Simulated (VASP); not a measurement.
# HoAuCl4 (F-43m) in VASP: a series of runs

The runs below take HoAuCl4 through single point, relaxation of cell and atoms, with PBE.

Everything below comes from runs of VASP 6.6.1. Logs are shortened: lines on timing, memory, paths and dates and some standing lists are left out, and cuts for length are marked.

**1. The cell of the first run**

It takes space group F-43m (No. 216, cubic). The conventional cell has a = 8.087 Å, b = 8.087 Å, c = 8.087 Å, α = 90.00°, β = 90.00°, γ = 90.00°. Ho (site symmetry -43m) has 12 Cl at 3.35 Å and 4 Au at 3.50 Å within 4.4 Å. Within 4.4 Å of Au (site symmetry -43m) lie 12 Cl at 3.35 Å and 4 Ho at 3.50 Å. Within 3.8 Å of Cl (site symmetry 3m) lie 6 Cl at 2.86 Å and 3 Ho at 3.35 Å and 3 Au at 3.35 Å.

The cell was built from a structure type or drawn by symmetry, and may not be a known phase.

**2. Single point, PBE**

Input file INCAR:

```
SYSTEM = HoAuCl4
PREC = Accurate
ENCUT = 500
EDIFF = 1E-6
ISMEAR = 0
SIGMA = 0.1
LREAL = .FALSE.
LASPH = .TRUE.
NELM = 200
ALGO = Normal
ISIF = 2
LWAVE = .FALSE.
LCHARG = .FALSE.
GGA = PE
NBANDS = 33
GGA_COMPAT = .FALSE.
LMAXMIX = 6
```

Input file KPOINTS:

```
Automatic mesh
0
G
  4 4 4
  0 0 0
```

Input file POSCAR:

```
HoAuCl4
1.0
    0.0000000000      4.0436383432      4.0436383432
    4.0436383432      0.0000000000      4.0436383432
    4.0436383432      4.0436383432      0.0000000000
Ho Au Cl
1 1 4
Direct
    0.7500000000      0.7500000000      0.7500000000
    0.0000000000      0.0000000000      0.0000000000
    0.8746678068      0.3751107311      0.3751107311
    0.3751107311      0.3751107311      0.3751107311
    0.3751107311      0.8746678068      0.3751107311
    0.3751107311      0.3751107311      0.8746678068
```

Potentials or basis: VASP PAW PBE potentials, release 64 (Ho_3, Au, Cl), 4f in core.

On the command line:

```bash
$ cat potpaw_PBE.64/Ho_3/POTCAR potpaw_PBE.64/Au/POTCAR potpaw_PBE.64/Cl/POTCAR > POTCAR
$ mpirun -np 1 vasp_std > vasp.out
```

OUTCAR:

```text
SYSTEM = HoAuCl4
   PREC = Accurate
   ENCUT = 500
   EDIFF = 1E-6
   ISMEAR = 0
   LREAL = .FALSE.
   LASPH = .TRUE.
   NELM = 200
   ISIF = 2
   GGA = PE

 ion  position               nearest neighbor table
   1  0.750  0.750  0.750-   2 3.50   2 3.50   2 3.50   2 3.50
   2  0.000  0.000  0.000-   1 3.50   1 3.50   1 3.50   1 3.50
   3  0.875  0.375  0.375-
   4  0.375  0.375  0.375-
   5  0.375  0.875  0.375-
   6  0.375  0.375  0.875-

  LATTYP: Found a face centered cubic cell.
 ALAT       =     8.0872766864

  Lattice vectors:

 A1 = (   0.0000000000,   4.0436383432,   4.0436383432)
 A2 = (   4.0436383432,   0.0000000000,   4.0436383432)
 A3 = (   4.0436383432,   4.0436383432,   0.0000000000)

Analysis of symmetry for initial positions (statically):
=====================================================================
 Subroutine PRICEL returns:
 Original cell was already a primitive cell.

 Routine SETGRP: Setting up the symmetry group for a
 face centered cubic supercell.

 Subroutine GETGRP returns: Found 24 space group operations
 (whereof 24 operations were pure point group operations)
 out of a pool of 48 trial point group operations.

The static configuration has the point symmetry T_d .

Analysis of symmetry for dynamics (positions and initial velocities):
=====================================================================
 Subroutine PRICEL returns:
 Original cell was already a primitive cell.

 Routine SETGRP: Setting up the symmetry group for a
 face centered cubic supercell.

 Subroutine GETGRP returns: Found 24 space group operations
 (whereof 24 operations were pure point group operations)
 out of a pool of 48 trial point group operations.

The dynamic configuration has the point symmetry T_d .

 Subroutine INISYM returns: Found 24 space group operations
 (whereof 24 operations are pure point group operations),
 and found     1 'primitive' translations

----------------------------------------------------------------------------------------

                                     Primitive cell

  volume of cell :     132.2352

  direct lattice vectors                    reciprocal lattice vectors
     0.000000000  4.043638343  4.043638343    -0.123651019  0.123651019  0.123651019
[... 77 lines left out ...]
   EDIFF  = 0.1E-05   stopping-criterion for ELM
   LREAL  =      F    real-space projection
   EDIFFG = 0.1E-04   stopping-criterion for IOM
   NSW    =      0    number of steps for IOM
   IBRION =     -1    ionic relax: 0-MD 1-quasi-New 2-CG
   NFREE  =      0    steps in history (QN), initial steepest desc. (CG)
   ISIF   =      2    stress and relaxation
   ISYM   =      2    0-nonsym 1-usesym 2-fastsym
   POTIM  = 0.5000    time-step for ionic-motion
   TEBEG  =    0.0;   TEEND  =   0.0 temperature during run
   PSTRESS=    0.0 pullay stress
   NELECT =      48.0000    total number of electrons
   NUPDOWN=      -1.0000    fix difference up-down
   EMIN   =  10.00;   EMAX   =-10.00  energy-range for DOS
   EFERMI =   0.00;   METHOD = LEGACY
   ISMEAR =     0;   SIGMA  =   0.10  broadening in eV -4-tet -1-fermi 0-gaus
   EFERMI_NEDOS =   21; number of points for ismear=-14 and -15
   IALGO  =     38    algorithm
   IMIX   =      4    mixing-type and parameters
     AMIX     =   0.40;   BMIX     =  1.00
     AMIX_MAG =   1.60;   BMIX_MAG =  1.00
  volume/ion in A,a.u.               =      22.04       148.73
  Fermi-wavevector in a.u.,A,eV,Ry     =   1.167812  2.206845 18.555420  1.363785
  Thomas-Fermi vector in A             =   2.304307
   LORBIT       =      0    0 simple, 1 ext, 2 COOP (PROOUT), +10 PAW based schemes
   GGA     = PE    functional components
   LHFCALC =     F    Hartree Fock is set to
   AEXX    =    0.0000 exact exchange contribution
   IVDW    =     0    specifies the selected vdW correction
   LEPSILON=     F    determine dielectric tensor
   LRPA    =     F    only Hartree local field effects (RPA)
 non-spin polarized calculation
 Gauss-broadening in eV      SIGMA  =   0.10
  energy-cutoff  :      500.00
  volume of cell :      132.24
 maximum number of plane-waves:      3383
 NGX is ok and might be reduce to    42
   NGX = 21   NGY = 21   NGZ = 21

 number of electron      47.9999995 magnetization

 Free energy of the ion-electron system (eV)
  ---------------------------------------------------
  ext. energy  EPLUGINS =         0.00000000
  ---------------------------------------------------
  free energy    TOTEN  =       -15.70776372 eV

  energy without entropy =      -15.64957155  energy(sigma->0) =      -15.67866764

 E-fermi :   3.8784     XC(G=0): -10.0320

 val. band max:        3.8635263750   @ k =   0.5000   0.2500   0.0000
 cond. band min:       3.9013760700   @ k =  -0.2500   0.2500   0.0000
 fundamental gap:      0.0378496949
 Fermi energy:         3.8784483399

 k-point     1 :       0.0000    0.0000    0.0000
  band No.  band energies     occupation
      1     -21.8821      2.00000
      2     -21.8821      2.00000
      3     -21.8821      2.00000
      4     -12.2878      2.00000
      5     -10.1637      2.00000
      6     -10.1637      2.00000
[... 277 lines left out ...]
     32       9.3252      0.00000
     33       9.9402      0.00000

------------------------ aborting loop because EDIFF is reached ----------------------------------------

  FORCE on cell =-STRESS in cart. coord.  units (eV):
  Direction    XX          YY          ZZ          XY          YZ          ZX
  --------------------------------------------------------------------------------------
  -------------------------------------------------------------------------------------
  Total       -0.1253063     -0.1253063     -0.1253063      0.0000000     -0.0000000      0.0000000
  in kB       -1.5182266     -1.5182266     -1.5182266      0.0000000     -0.0000000      0.0000000
  external PRESSURE =      -1.5182266 kB  Pullay stress =       0.0000000 kB

 VOLUME and BASIS-vectors are now :
 -----------------------------------------------------------------------------
  energy-cutoff  :      500.00
  volume of cell :      132.24
      direct lattice vectors                 reciprocal lattice vectors
     0.000000000  4.043638343  4.043638343    -0.123651019  0.123651019  0.123651019
     4.043638343  0.000000000  4.043638343     0.123651019 -0.123651019  0.123651019
     4.043638343  4.043638343  0.000000000     0.123651019  0.123651019 -0.123651019

 POSITION                                       TOTAL-FORCE (eV/Angst)
 -----------------------------------------------------------------------------------
      6.06546      6.06546      6.06546         0.000000      0.000000      0.000000
      0.00000      0.00000      0.00000         0.000000      0.000000      0.000000
      3.03362      5.05365      5.05365         0.002742     -0.002742     -0.002742
      3.03362      3.03362      3.03362         0.002742      0.002742      0.002742
      5.05365      3.03362      5.05365        -0.002742      0.002742     -0.002742
      5.05365      5.05365      3.03362        -0.002742     -0.002742      0.002742
 -----------------------------------------------------------------------------------
    total drift:                               -0.000001     -0.000001     -0.000001

  FREE ENERGIE OF THE ION-ELECTRON SYSTEM (eV)
  ---------------------------------------------------
  free  energy   TOTEN  =       -15.7077637232 eV

  energy  without entropy=      -15.6495715539  energy(sigma->0) =      -15.67866764
```

It took 36 s on 1 thread of Intel Xeon 6975P-C (Granite Rapids), shared host; peak memory 0.26 GiB.

Results:

* Free energy: -15.7078 eV
* Pressure: -0.2 GPa
* Largest force: 0.005 eV/Å
* Band gap on the k mesh: zero (bands 24 and 25 overlap by 0.25 eV)

Forces on the atoms (eV/Å):
```
Ho   0.000  0.000  0.000
Au   0.000  0.000  0.000
Cl   0.003 -0.003 -0.003
Cl   0.003  0.003  0.003
Cl  -0.003  0.003 -0.003
Cl  -0.003 -0.003  0.003
```

Levels at points of the mesh, in eV from the Fermi level:
| k point | band 20 | band 21 | band 22 | band 23 | band 24 | band 25 | band 26 | band 27 |
| --- | --- | --- | --- | --- | --- | --- | --- | --- |
| (0.00, 0.00, 0.00) | -0.71 | -0.71 | -0.71 | 0.24 | 0.24 | 0.24 | 2.29 | 2.29 |
| (0.50, 0.00, 0.00) | -1.61 | -1.61 | -0.69 | -0.45 | 0.10 | 0.10 | 2.35 | 2.42 |
| (0.50, 0.50, 0.00) | -2.04 | -1.95 | -1.26 | -0.06 | -0.06 | 0.38 | 1.93 | 2.18 |

Caveat: spin-orbit coupling is left out, which moves the levels of the heavy elements; the 4f electrons are frozen in the core, so they carry no moment and show no levels; the run has no spin polarisation. With open d or f shells a metallic result of PBE can be an artefact of self-interaction; +U or a hybrid may open a gap.

**3. Single point, PBE**

This run uses another cell than the first one, of 26.70 Å³/atom.

Input file INCAR:

```
PREC     = Accurate       # precision mode
ENCUT    = 500            # plane-wave cutoff, eV
EDIFF    = 1E-6           # SCF threshold, eV
ISMEAR   = 0              # smearing method
SIGMA    = 0.1            # smearing width, eV
LREAL    = False          # projectors in reciprocal space
LASPH    = True           # aspherical terms in the spheres
NELM     = 200            # most SCF steps
ALGO     = Normal         # electronic algorithm
ISIF     = 2              # what is computed and relaxed
LWAVE    = False          # write WAVECAR
LCHARG   = True           # write CHGCAR
GGA      = PE             # functional
LELF     = True           # ELF
LVHAR    = True         
NBANDS   = 33             # bands
GGA_COMPAT= False        
LMAXMIX  = 6              # l up to which the mixer works
```

Input file KPOINTS:

```
Automatic mesh
0
Gamma
  4 4 4
```

Input file POSCAR:

```
HoAuCl4
1.0
    0.0000000000      4.3104372700      4.3104372700
    4.3104372700      0.0000000000      4.3104372700
    4.3104372700      4.3104372700      0.0000000000
Ho Au Cl
1 1 4
Direct
    0.7500000000      0.7500000000      0.7500000000
    0.0000000000      0.0000000000      0.0000000000
    0.8749721900      0.3750092700      0.3750092700
    0.3750092700      0.3750092700      0.3750092700
    0.3750092700      0.8749721900      0.3750092700
    0.3750092700      0.3750092700      0.8749721900
```

Potentials or basis: VASP PAW PBE potentials, release 64 (Ho_3, Au, Cl), 4f in core.

On the command line:

```bash
$ cat potpaw_PBE.64/Ho_3/POTCAR potpaw_PBE.64/Au/POTCAR potpaw_PBE.64/Cl/POTCAR > POTCAR
$ mpirun -np 1 vasp_std > vasp.out
```

OUTCAR:

```text
PREC = Accurate
   ENCUT = 500
   EDIFF = 1E-6
   ISMEAR = 0
   LREAL = False
   LASPH = True
   NELM = 200
   ISIF = 2
   GGA = PE

 ion  position               nearest neighbor table
   1  0.750  0.750  0.750-
   2  0.000  0.000  0.000-
   3  0.875  0.375  0.375-
   4  0.375  0.375  0.375-
   5  0.375  0.875  0.375-
   6  0.375  0.375  0.875-

  LATTYP: Found a face centered cubic cell.
 ALAT       =     8.6208745400

  Lattice vectors:

 A1 = (   0.0000000000,   4.3104372700,   4.3104372700)
 A2 = (   4.3104372700,   0.0000000000,   4.3104372700)
 A3 = (   4.3104372700,   4.3104372700,   0.0000000000)

Analysis of symmetry for initial positions (statically):
=====================================================================
 Subroutine PRICEL returns:
 Original cell was already a primitive cell.

 Routine SETGRP: Setting up the symmetry group for a
 face centered cubic supercell.

 Subroutine GETGRP returns: Found 24 space group operations
 (whereof 24 operations were pure point group operations)
[... 155 lines left out ...]

 E-fermi :   2.0583     XC(G=0):  -9.1175

 val. band max:        2.0345640900   @ k =   0.5000   0.2500   0.0000
 cond. band min:       2.0633230186   @ k =   0.2500   0.2500   0.0000
 fundamental gap:      0.0287589286
 Fermi energy:         2.0582877146

 k-point     1 :       0.0000    0.0000    0.0000
  band No.  band energies     occupation
      1     -24.4102      2.00000
      2     -24.4102      2.00000
      3     -24.4102      2.00000
      4     -12.8770      2.00000
      5     -11.4840      2.00000
      6     -11.4840      2.00000
[... 277 lines left out ...]
     32       6.9844      0.00000
     33       7.3792      0.00000

------------------------ aborting loop because EDIFF is reached ----------------------------------------

  FORCE on cell =-STRESS in cart. coord.  units (eV):
  Direction    XX          YY          ZZ          XY          YZ          ZX
  --------------------------------------------------------------------------------------
  -------------------------------------------------------------------------------------
  Total       -5.7320891     -5.7320891     -5.7320891     -0.0000000      0.0000000     -0.0000000
  in kB      -57.3362825    -57.3362825    -57.3362825     -0.0000000      0.0000000     -0.0000000
  external PRESSURE =     -57.3362825 kB  Pullay stress =       0.0000000 kB

 VOLUME and BASIS-vectors are now :
 -----------------------------------------------------------------------------
  energy-cutoff  :      500.00
  volume of cell :      160.17
      direct lattice vectors                 reciprocal lattice vectors
     0.000000000  4.310437270  4.310437270    -0.115997512  0.115997512  0.115997512
     4.310437270  0.000000000  4.310437270     0.115997512 -0.115997512  0.115997512
     4.310437270  4.310437270  0.000000000     0.115997512  0.115997512 -0.115997512

 POSITION                                       TOTAL-FORCE (eV/Angst)
 -----------------------------------------------------------------------------------
      6.46566      6.46566      6.46566        -0.000000     -0.000000     -0.000000
      0.00000      0.00000      0.00000        -0.000000     -0.000000     -0.000000
      3.23291      5.38797      5.38797         0.016300     -0.016300     -0.016300
      3.23291      3.23291      3.23291         0.016300      0.016300      0.016300
      5.38797      3.23291      5.38797        -0.016300      0.016300     -0.016300
      5.38797      5.38797      3.23291        -0.016300     -0.016300      0.016300
 -----------------------------------------------------------------------------------
    total drift:                                0.000000      0.000000      0.000000

  FREE ENERGIE OF THE ION-ELECTRON SYSTEM (eV)
  ---------------------------------------------------
  free  energy   TOTEN  =       -15.1118066868 eV

  energy  without entropy=      -15.0341627619  energy(sigma->0) =      -15.07298472
```

stdout:

```text
POSCAR found type information on POSCAR HoAuCl
 POSCAR found :  3 types and       6 ions
 scaLAPACK will be used
 LDA part: xc-table for (Slater+PW92), standard interpolation
 POSCAR, INCAR and KPOINTS ok, starting setup
 FFT: planning ... GRIDC
 FFT: planning ... GRID_SOFT
 FFT: planning ... GRID
 WAVECAR not read
 entering main loop
```

Run time: 53 s. Hardware: 1 thread of Intel Xeon 6975P-C (Granite Rapids), shared host; peak memory 0.34 GiB.

Results:

| Item | Value |
| --- | --- |
| Free energy | -15.1118 eV |
| Pressure | -5.7 GPa |
| Band gap on the k mesh | zero (bands 24 and 25 overlap by 0.19 eV) |

Caveat: the cell stands under tension; spin-orbit coupling is left out, which moves the levels of the heavy elements; the 4f electrons are frozen in the core, so they carry no moment and show no levels; the run has no spin polarisation. With open d or f shells a metallic result of PBE can be an artefact of self-interaction; +U or a hybrid may open a gap.

**4. Single point, PBE**

This run uses another cell than the first one, of 22.18 Å³/atom.

Input file INCAR:

```
ALGO = Normal ; EDIFF = 1E-6
ENCUT = 500 ; GGA = PE
GGA_COMPAT = F ; ISIF = 2
ISMEAR = 0 ; LASPH = T
LCHARG = F ; LMAXMIX = 6
LREAL = F ; LWAVE = F
NBANDS = 33 ; NELM = 200
PREC = Accurate ; SIGMA = 0.1
```

Input file KPOINTS:

```
k-points
0
Gamma
  8 8 8
```

Input file POSCAR:

```
HoAuCl4
1.0
    0.0000000000      4.0524438299      4.0524438299
    4.0524438299      0.0000000000      4.0524438299
    4.0524438299      4.0524438299      0.0000000000
Ho Au Cl
1 1 4
Direct
    0.2500000000      0.2500000000      0.2500000000
    0.0000000000      0.0000000000      0.0000000000
    0.6251370293      0.6251370293      0.1245889120
    0.6251370293      0.1245889120      0.6251370293
    0.1245889120      0.6251370293      0.6251370293
    0.6251370293      0.6251370293      0.6251370293
```

On the command line:

```bash
$ cat potpaw_PBE.64/Ho_3/POTCAR potpaw_PBE.64/Au/POTCAR potpaw_PBE.64/Cl/POTCAR > POTCAR
$ mpirun -np 1 vasp_std > vasp.out
```

It took 94 s on 1 thread of Intel Xeon 6975P-C (Granite Rapids), shared host; peak memory 0.32 GiB.

It converged, with:

* Free energy: -15.6511 eV
* Pressure: -0.2 GPa
* Largest force: 0.004 eV/Å
* Band gap on the k mesh: zero (bands 24 and 25 overlap by 0.28 eV)

Forces on the atoms (eV/Å):
```
Ho   0.000  0.000  0.000
Au   0.000  0.000  0.000
Cl   0.002  0.002 -0.002
Cl   0.002 -0.002  0.002
Cl  -0.002  0.002  0.002
Cl  -0.002 -0.002 -0.002
```

Levels at points of the mesh, in eV from the Fermi level:
```
           k point  band 21  band 22  band 23  band 24  band 25  band 26  band 27  band 28
(0.00, 0.00, 0.00)    -0.69    -0.69     0.27     0.27     0.27     2.23     2.23     2.23
(0.50, 0.00, 0.00)    -1.67    -0.67    -0.50     0.13     0.13     2.30     2.37     2.37
(0.50, 0.50, 0.00)    -2.03    -1.30    -0.03    -0.03     0.33     1.88     2.12     2.12
```

Caveat: spin-orbit coupling is left out, which moves the levels of the heavy elements; the 4f electrons are frozen in the core, so they carry no moment and show no levels; the run has no spin polarisation. Spin polarisation is off, so any magnetic state and its effect on volume and gap are missing.

(Part 1 of 2 ends here.)
